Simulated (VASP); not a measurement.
# BaCo (P1) in VASP: single point with PBE

Aim: the single point of BaCo with PBE.

All numbers are computed with VASP 6.6.1; they aren't measurements. Logs are shortened: lines on timing, memory, paths and dates and some standing lists are left out, and cuts for length are marked.

### 1 The cell of the first run

The typed cell holds 2 atoms: a = 3.272 Å, b = 3.255 Å, c = 5.131 Å, α = 92.56°, β = 90.90°, γ = 119.35°.

### 2 Single point, PBE

Input file INCAR:

```
ALGO     = Normal         # electronic algorithm
EDIFF    = 1E-6           # SCF threshold, eV
ENCUT    = 600            # plane-wave cutoff, eV
GGA      = PE             # functional
GGA_COMPAT= False        
ISIF     = 2              # what is computed and relaxed
ISMEAR   = -1             # smearing method
LASPH    = True           # aspherical terms in the spheres
LCHARG   = False          # write CHGCAR
LREAL    = False          # projectors in reciprocal space
LWAVE    = False          # write WAVECAR
NBANDS   = 16             # bands
NELM     = 120            # most SCF steps
PREC     = Accurate       # precision mode
SIGMA    = 0.15           # smearing width, eV
```

Input file KPOINTS:

```
Automatic mesh
0
Gamma
  3 3 2
  0 0 0.5
```

Input file POSCAR:

```
BaCo
1.0
    3.2718140000      0.0229660000     -0.0248880000
   -1.6160180000      2.8248520000     -0.0712500000
   -0.0406410000     -0.1578150000      5.1282020000
Ba Co
1 1
Direct
    0.5983540000      0.8460980000      0.9341280000
    1.0859560000      1.6045300000      1.5337520000
```

Potentials or basis: VASP PAW PBE potentials, release 64 (Ba_sv, Co).

Command:

```
$ cat potpaw_PBE.64/Ba_sv/POTCAR potpaw_PBE.64/Co/POTCAR > POTCAR
$ mpirun -np 1 vasp_std > vasp.out
```

OUTCAR:

```text
EDIFF = 1E-6
   ENCUT = 600
   GGA = PE
   ISIF = 2
   ISMEAR = -1
   LASPH = True
   LREAL = False
   NELM = 120
   PREC = Accurate

 ion  position               nearest neighbor table
   1  0.598  0.846  0.934-   2 2.47   2 2.93   2 3.09   2 3.46   2 3.66   2 3.73
   2  0.086  0.605  0.534-   1 2.47   1 2.93   1 3.09   1 3.46   1 3.66   1 3.73

  LATTYP: Found a triclinic cell.
 ALAT       =     3.2955986209
 B/A-ratio  =     0.9928360926
 C/A-ratio  =     1.5568615210
 COS(alpha) =     0.0157390138
 COS(beta)  =     0.0597158373
 COS(gamma) =     0.5086867425

  Lattice vectors:

 A1 = (   1.6557960000,   2.8478180000,  -0.0961380000)
 A2 = (   3.2718140000,   0.0229660000,  -0.0248880000)
 A3 = (   0.0406410000,   0.1578150000,  -5.1282020000)

Analysis of symmetry for initial positions (statically):
=====================================================================
 Subroutine PRICEL returns:
 Original cell was already a primitive cell.

 Routine SETGRP: Setting up the symmetry group for a
 triclinic supercell.

 Subroutine GETGRP returns: Found  1 space group operations
 (whereof  1 operations were pure point group operations)
 out of a pool of  2 trial point group operations.

The static configuration has the point symmetry C_1 .

Analysis of symmetry for dynamics (positions and initial velocities):
=====================================================================
 Subroutine PRICEL returns:
 Original cell was already a primitive cell.

 Routine SETGRP: Setting up the symmetry group for a
 triclinic supercell.

 Subroutine GETGRP returns: Found  1 space group operations
 (whereof  1 operations were pure point group operations)
 out of a pool of  2 trial point group operations.

The dynamic configuration has the point symmetry C_1 .

 Subroutine INISYM returns: Found  1 space group operations
 (whereof  1 operations are pure point group operations),
 and found     1 'primitive' translations

----------------------------------------------------------------------------------------

                                     Primitive cell

  volume of cell :      47.5412

  direct lattice vectors                    reciprocal lattice vectors
     3.271814000  0.022966000 -0.024888000     0.304476000  0.174378328  0.007779281
    -1.616018000  2.824852000 -0.071250000    -0.002394691  0.352904357  0.010841281
    -0.040641000 -0.157815000  5.128202000     0.001444400  0.005749454  0.195188499

  length of vectors
     3.271989257  3.255208067  5.130790682     0.350961469  0.353078961  0.195278500

  position of ions in fractional coordinates (direct lattice)
     0.598354000  0.846098000  0.934128000
     0.085956000  0.604530000  0.533752000

  ion indices of the primitive-cell ions
   primitive index   ion index
                 1           1
                 2           2

----------------------------------------------------------------------------------------

 KPOINTS: Automatic mesh

Automatic generation of k-mesh.
 Grid dimensions read from file:
 generate k-points for:    3    3    2

 Generating k-lattice:

  Cartesian coordinates                     Fractional coordinates (reciprocal lattice)
     0.101492000  0.058126109  0.002593094     0.333333333  0.000000000 -0.000000000
    -0.000798230  0.117634786  0.003613760    -0.000000000  0.333333333  0.000000000
     0.000722200  0.002874727  0.097594250    -0.000000000 -0.000000000  0.500000000

  Length of vectors
     0.116987156  0.117692987  0.097639250

  Shift w.r.t. Gamma in fractional coordinates (k-lattice)
     0.000000000  0.000000000  0.500000000

 Subroutine IBZKPT returns following result:
 ===========================================

 Found      9 irreducible k-points:

 Following reciprocal coordinates:
            Coordinates               Weight
  0.000000  0.000000  0.250000      2.000000
  0.333333  0.000000  0.250000      2.000000
 -0.333333  0.000000  0.250000      2.000000
  0.000000  0.333333  0.250000      2.000000
  0.333333  0.333333  0.250000      2.000000
 -0.333333  0.333333  0.250000      2.000000
  0.000000 -0.333333  0.250000      2.000000
  0.333333 -0.333333  0.250000      2.000000
 -0.333333 -0.333333  0.250000      2.000000
   k-points           NKPTS =      9   k-points in BZ     NKDIM =      9   number of bands    NBANDS=     16
   number of dos      NEDOS =    301   number of ions     NIONS =      2
   total plane-waves  NPLWV =  32928
   dimension x,y,z NGX =    28 NGY =   28 NGZ =   42
   dimension x,y,z NGXF=    56 NGYF=   56 NGZF=   84
   ions per type =               1   1
   NGX,Y,Z   is equivalent  to a cutoff of  14.23, 14.30, 13.61 a.u.
   NGXF,Y,Z  is equivalent  to a cutoff of  28.45, 28.60, 27.22 a.u.
 SYSTEM =  unknown system
   PREC   = accura    normal or accurate (medium, high low for compatibility)
   ISTART =      0    job   : 0-new  1-cont  2-samecut
   ICHARG =      2    charge: 1-file 2-atom 10-const
   ISPIN  =      1    spin polarized calculation?
   LNONCOLLINEAR =      F non collinear calculations
   LSORBIT =      F    spin-orbit coupling
   LASPH  =      T    aspherical Exc in radial PAW
   ENCUT  =  600.0 eV  44.10 Ry    6.64 a.u.   6.53  6.50 10.25*2*pi/ulx,y,z
   NELM   =    120;   NELMIN=  2; NELMDL= -5     # of ELM steps
   EDIFF  = 0.1E-05   stopping-criterion for ELM
   LREAL  =      F    real-space projection
   EDIFFG = 0.1E-04   stopping-criterion for IOM
   NSW    =      0    number of steps for IOM
   IBRION =     -1    ionic relax: 0-MD 1-quasi-New 2-CG
   NFREE  =      0    steps in history (QN), initial steepest desc. (CG)
   ISIF   =      2    stress and relaxation
   ISYM   =      2    0-nonsym 1-usesym 2-fastsym
   POTIM  = 0.5000    time-step for ionic-motion
   TEBEG  =    0.0;   TEEND  =   0.0 temperature during run
   PSTRESS=    0.0 pullay stress
   NELECT =      19.0000    total number of electrons
   NUPDOWN=      -1.0000    fix difference up-down
   EMIN   =  10.00;   EMAX   =-10.00  energy-range for DOS
   EFERMI =   0.00;   METHOD = LEGACY
   ISMEAR =    -1;   SIGMA  =   0.15  broadening in eV -4-tet -1-fermi 0-gaus
   EFERMI_NEDOS =   21; number of points for ismear=-14 and -15
   IALGO  =     38    algorithm
   IMIX   =      4    mixing-type and parameters
     AMIX     =   0.40;   BMIX     =  1.00
     AMIX_MAG =   1.60;   BMIX_MAG =  1.00
  volume/ion in A,a.u.               =      23.77       160.41
  Fermi-wavevector in a.u.,A,eV,Ry     =   1.205876  2.278775 19.784722  1.454136
  Thomas-Fermi vector in A             =   2.341559
   LORBIT       =      0    0 simple, 1 ext, 2 COOP (PROOUT), +10 PAW based schemes
   GGA     = PE    functional components
   LHFCALC =     F    Hartree Fock is set to
   AEXX    =    0.0000 exact exchange contribution
   IVDW    =     0    specifies the selected vdW correction
   LEPSILON=     F    determine dielectric tensor
   LRPA    =     F    only Hartree local field effects (RPA)
 non-spin polarized calculation
  energy-cutoff  :      600.00
  volume of cell :       47.54
 maximum number of plane-waves:      1606
 NGX is ok and might be reduce to    28
   NGX = 13   NGY = 13   NGZ = 21

 number of electron      19.0000000 magnetization

 Free energy of the ion-electron system (eV)
  ---------------------------------------------------
  ext. energy  EPLUGINS =         0.00000000
  ---------------------------------------------------
  free energy    TOTEN  =        -6.28345997 eV

  energy without entropy =       -6.03081403  energy(sigma->0) =       -6.15713700

 E-fermi :   4.5250     XC(G=0): -10.3051

 val. band max:        4.4220909473   @ k =   0.3333   0.0000   0.2500
 cond. band min:       4.9823081149   @ k =  -0.3333   0.0000   0.2500
 fundamental gap:      0.5602171676
 Fermi energy:         4.5249642301

 k-point     1 :       0.0000    0.0000    0.2500
  band No.  band energies     occupation
      1     -23.7911      2.00000
      2      -9.1626      2.00000
      3      -6.8572      2.00000
      4      -6.7249      2.00000
      5       1.3477      2.00000
      6       3.1218      1.99983
      7       3.7108      1.99125
      8       3.9011      1.96924
      9       3.9493      1.95783
     10       3.9924      1.94418
     11       5.4024      0.00575
     12       7.7187      0.00000
     13       8.2301      0.00000
     14       8.2978      0.00000
     15      12.2581      0.00000
     16      12.5590      0.00000

 k-point     2 :       0.3333    0.0000    0.2500
  band No.  band energies     occupation
      1     -23.1865      2.00000
      2     -10.0046      2.00000
      3      -8.5083      2.00000
      4      -7.4521      2.00000
      5       2.3916      2.00000
      6       3.0633      1.99988
      7       3.7896      1.98525
      8       3.9644      1.95345
      9       4.3803      1.44799
     10       4.4221      1.33007
     11       5.0591      0.05524
     12       6.0692      0.00007
     13       9.3918      0.00000
     14      10.7073      0.00000
     15      11.0690      0.00000
     16      12.4957      0.00000

 k-point     3 :      -0.3333    0.0000    0.2500
  band No.  band energies     occupation
      1     -23.1875      2.00000
      2      -9.9985      2.00000
      3      -8.4909      2.00000
      4      -7.4528      2.00000
      5       2.5242      2.00000
      6       3.0518      1.99989
      7       3.5792      1.99635
      8       3.9234      1.96440
      9       4.1367      1.86024
     10       4.3803      1.44795
     11       4.9823      0.09052
     12       6.1412      0.00004
     13       9.9152      0.00000
     14      10.5922      0.00000
     15      11.3307      0.00000
     16      12.4838      0.00000

 k-point     4 :       0.0000    0.3333    0.2500
  band No.  band energies     occupation
      1     -23.1768      2.00000
      2      -9.9225      2.00000
      3      -8.5192      2.00000
      4      -7.5471      2.00000
      5       2.6888      1.99999
      6       2.9204      1.99995
      7       3.5211      1.99752
      8       3.7565      1.98816
      9       4.0265      1.93044
     10       4.3921      1.41600
     11       5.0164      0.07277
     12       7.0000      0.00000
     13       9.4145      0.00000
     14      10.7357      0.00000
     15      11.0481      0.00000
     16      12.5078      0.00000

 k-point     5 :       0.3333    0.3333    0.2500
  band No.  band energies     occupation
      1     -22.8200      2.00000
      2      -9.8704      2.00000
      3      -9.7723      2.00000
      4      -8.1094      2.00000
      5       3.0660      1.99988
      6       3.2878      1.99948
      7       3.6341      1.99474
      8       3.8085      1.98329
      9       4.0828      1.90032
     10       5.4265      0.00489
     11       6.2018      0.00003
     12       7.5688      0.00000
     13       8.0553      0.00000
     14       8.5953      0.00000
     15      10.9335      0.00000
     16      11.2739      0.00000

 k-point     6 :      -0.3333    0.3333    0.2500
  band No.  band energies     occupation
      1     -23.1560      2.00000
      2      -9.9519      2.00000
      3      -8.4899      2.00000
      4      -7.6067      2.00000
      5       2.4894      2.00000
      6       2.9038      1.99996
      7       3.5013      1.99783
      8       3.8006      1.98413
      9       4.2420      1.73669
     10       4.3812      1.44556
     11       5.2350      0.01743
     12       6.6037      0.00000
     13       9.7411      0.00000
     14      10.6846      0.00000
     15      11.0164      0.00000
     16      12.3979      0.00000

 k-point     7 :       0.0000   -0.3333    0.2500
  band No.  band energies     occupation
      1     -23.1776      2.00000
      2      -9.9194      2.00000
      3      -8.4969      2.00000
      4      -7.5479      2.00000
      5       2.4918      2.00000
      6       2.8295      1.99998
      7       3.4595      1.99836
      8       3.7853      1.98567
      9       4.1428      1.85487
     10       4.3918      1.41680
     11       5.2451      0.01631
     12       6.4690      0.00000
     13      10.0372      0.00000
     14      10.7278      0.00000
     15      11.1662      0.00000
     16      12.4743      0.00000

 k-point     8 :       0.3333   -0.3333    0.2500
  band No.  band energies     occupation
      1     -23.1559      2.00000
      2      -9.9550      2.00000
      3      -8.4907      2.00000
      4      -7.6052      2.00000
      5       2.6510      1.99999
      6       2.9905      1.99993
      7       3.5209      1.99753
      8       3.7336      1.98982
      9       4.1080      1.88313
     10       4.3783      1.45325
     11       5.0275      0.06776
     12       6.5450      0.00000
     13       9.7475      0.00000
     14      10.6759      0.00000
     15      11.0974      0.00000
     16      12.4738      0.00000

 k-point     9 :      -0.3333   -0.3333    0.2500
  band No.  band energies     occupation
      1     -22.8199      2.00000
      2      -9.8694      2.00000
      3      -9.7736      2.00000
      4      -8.1115      2.00000
      5       3.0711      1.99988
      6       3.2936      1.99946
      7       3.5925      1.99602
      8       3.8068      1.98347
      9       4.1041      1.88601
     10       5.4900      0.00321
     11       6.1670      0.00004
     12       7.4526      0.00000
     13       8.1593      0.00000
     14       8.6987      0.00000
     15      10.7347      0.00000
     16      11.3515      0.00000

------------------------ aborting loop because EDIFF is reached ----------------------------------------

  FORCE on cell =-STRESS in cart. coord.  units (eV):
  Direction    XX          YY          ZZ          XY          YZ          ZX
  --------------------------------------------------------------------------------------
  -------------------------------------------------------------------------------------
  Total        3.1606499      2.0959046      0.7585801      0.1537781      0.0692312      0.3541921
  in kB      106.5163929     70.6336358     25.5647479      5.1824437      2.3331457     11.9365529
  external PRESSURE =      67.5715922 kB  Pullay stress =       0.0000000 kB

 VOLUME and BASIS-vectors are now :
 -----------------------------------------------------------------------------
  energy-cutoff  :      600.00
  volume of cell :       47.54
      direct lattice vectors                 reciprocal lattice vectors
     3.271814000  0.022966000 -0.024888000     0.304476000  0.174378328  0.007779281
    -1.616018000  2.824852000 -0.071250000    -0.002394691  0.352904357  0.010841281
    -0.040641000 -0.157815000  5.128202000     0.001444400  0.005749454  0.195188499

 POSITION                                       TOTAL-FORCE (eV/Angst)
 -----------------------------------------------------------------------------------
      0.55243      2.25642      4.71522         0.223484      0.093651      1.525542
     -0.71739      1.62545      2.69198        -0.223484     -0.093651     -1.525542
 -----------------------------------------------------------------------------------
    total drift:                               -0.000051     -0.000092      0.001077

  FREE ENERGIE OF THE ION-ELECTRON SYSTEM (eV)
  ---------------------------------------------------
  free  energy   TOTEN  =        -6.2834599748 eV

  energy  without entropy=       -6.0308140312  energy(sigma->0) =       -6.15713700
```

Run time: 13 s. Hardware: 1 thread of Intel Xeon 8481C, shared host; peak memory 0.17 GiB.

Results:

| Property | Result |
| --- | --- |
| Free energy | -6.2835 eV |
| Pressure | 6.8 GPa |
| Largest force | 1.545 eV/Å |
| Band gap on the k mesh | zero (an odd number of electrons rules out a gap without spin polarisation) |

Forces on the atoms (eV/Å):
```
Ba   0.223  0.094  1.526
Co  -0.223 -0.094 -1.526
```

Caveat: the k points lie up to 0.74 Å⁻¹ apart, too coarse for converged energies and pressures of a metal; spin-orbit coupling is left out, which moves the levels of the heavy elements; the run has no spin polarisation; forces of over 1 eV/Å act on the atoms, so gaps and moduli don't describe the material at rest. Spin polarisation is off, so any magnetic state and its effect on volume and gap are missing.

The gap in the log of VASP goes by the Fermi energy; the results here count the filled bands.